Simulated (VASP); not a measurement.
Ta2SN4:

```
Ta S N
1.0
     3.28125   -3.57614    0.07380
     3.30272    3.59554    0.09015
    -1.66275    0.00823    5.97027
Ta S N
2 1 4
Direct
  0.26963 0.78332 0.53434
  0.77060 0.27988 0.51694
  0.86100 0.86239 0.85137
  0.00744 0.46631 0.36685
  0.02216 0.04371 0.69200
  0.47730 0.98852 0.35194
  0.59188 0.57588 0.68657
```

```yaml
Program: VASP 6.6.1
Task: relaxation of cell and atoms
Functional: PBE
Potentials_or_basis: VASP PAW PBE potentials, release 64 (Ta_pv, S, N)
Cutoff: 600 eV
k_mesh: 4 × 4 × 2
Occupations: gaussian, width 0.1 eV
Spin: no spin polarisation
```

At the start: pressure -3.9 GPa; volume 20.28 Å³/atom.

Q: Where does the relaxation end?

A: Over 62 steps the energy falls by 90.8 meV/atom and the volume is 17.94 Å³/atom (-11.5 %); space group P1 (No. 1, to 0.1 Å) before and after.

Step by step:
| step | energy change (eV) | largest force (eV/Å) | pressure (GPa) | volume (Å³) |
| --- | --- | --- | --- | --- |
| 1 | 0.0000 | 1.9752 | -3.94 | 141.93 |
| 3 | -0.2764 | 0.7212 | 0.68 | 137.57 |
| 5 | -0.3192 | 0.4035 | -0.43 | 137.95 |
| 7 | -0.3374 | 0.3601 | 0.33 | 137.51 |
| 9 | -0.3497 | 0.3975 | -0.43 | 138.10 |
| 11 | -0.3582 | 0.2390 | 0.26 | 137.54 |
| 13 | -0.3652 | 0.3572 | -0.36 | 137.72 |
| 15 | -0.3848 | 0.5648 | -0.15 | 137.18 |
| 17 | -0.4033 | 0.8293 | 0.06 | 136.26 |
| 19 | -0.4232 | 0.9421 | -0.19 | 135.67 |
| 21 | -0.4372 | 0.9439 | -0.33 | 135.40 |
| 23 | -0.4998 | 0.6522 | -0.83 | 134.49 |
| 25 | -0.5425 | 0.6645 | 1.17 | 132.62 |
| 27 | -0.5781 | 0.6700 | -0.47 | 132.84 |
| 29 | -0.6037 | 0.2733 | -0.14 | 132.19 |
| 31 | -0.6107 | 0.2893 | 0.28 | 131.69 |
| 33 | -0.6157 | 0.1709 | -0.39 | 131.92 |
| 35 | -0.6185 | 0.1770 | 0.03 | 131.56 |
| 37 | -0.6202 | 0.1527 | -0.05 | 131.41 |
| 39 | -0.6214 | 0.1097 | -0.08 | 131.19 |
| 41 | -0.6222 | 0.1274 | 0.06 | 130.82 |
| 43 | -0.6234 | 0.1031 | -0.10 | 130.54 |
| 45 | -0.6237 | 0.1700 | -0.24 | 130.29 |
| 47 | -0.6257 | 0.1589 | 0.08 | 129.39 |
| 49 | -0.6278 | 0.1494 | -0.03 | 128.34 |
| 51 | -0.6296 | 0.1649 | -0.07 | 127.67 |
| 53 | -0.6328 | 0.1506 | -0.01 | 126.41 |
| 55 | -0.6341 | 0.0816 | 0.04 | 125.97 |
| 57 | -0.6347 | 0.0736 | -0.02 | 125.78 |
| 59 | -0.6351 | 0.0426 | 0.02 | 125.64 |
| 61 | -0.6352 | 0.0384 | 0.01 | 125.61 |
| 62 | -0.6353 | 0.0166 | 0.01 | 125.60 |

Final structure:
```
Ta S N
1.0
     3.22170   -3.59068    0.09365
     3.22851    3.59405    0.02499
    -1.65797   -0.07782    5.39083
Ta S N
2 1 4
Direct
  0.25837 0.77558 0.52702
  0.77260 0.29082 0.52512
  0.90905 0.80553 0.86324
  0.99010 0.46361 0.32623
  0.02021 0.04486 0.70120
  0.45905 0.00636 0.35490
  0.59062 0.61323 0.70228
```

Caveat: the k points lie up to 0.58 Å⁻¹ apart in the final cell.

Cost: the PBE cell relaxation behind this (7 atoms in its input) needed 87 min of wall time on one MPI rank of virtual AMD Turin. The command was `mpirun -np 1 vasp_std > vasp.out`. The host was shared with other jobs.
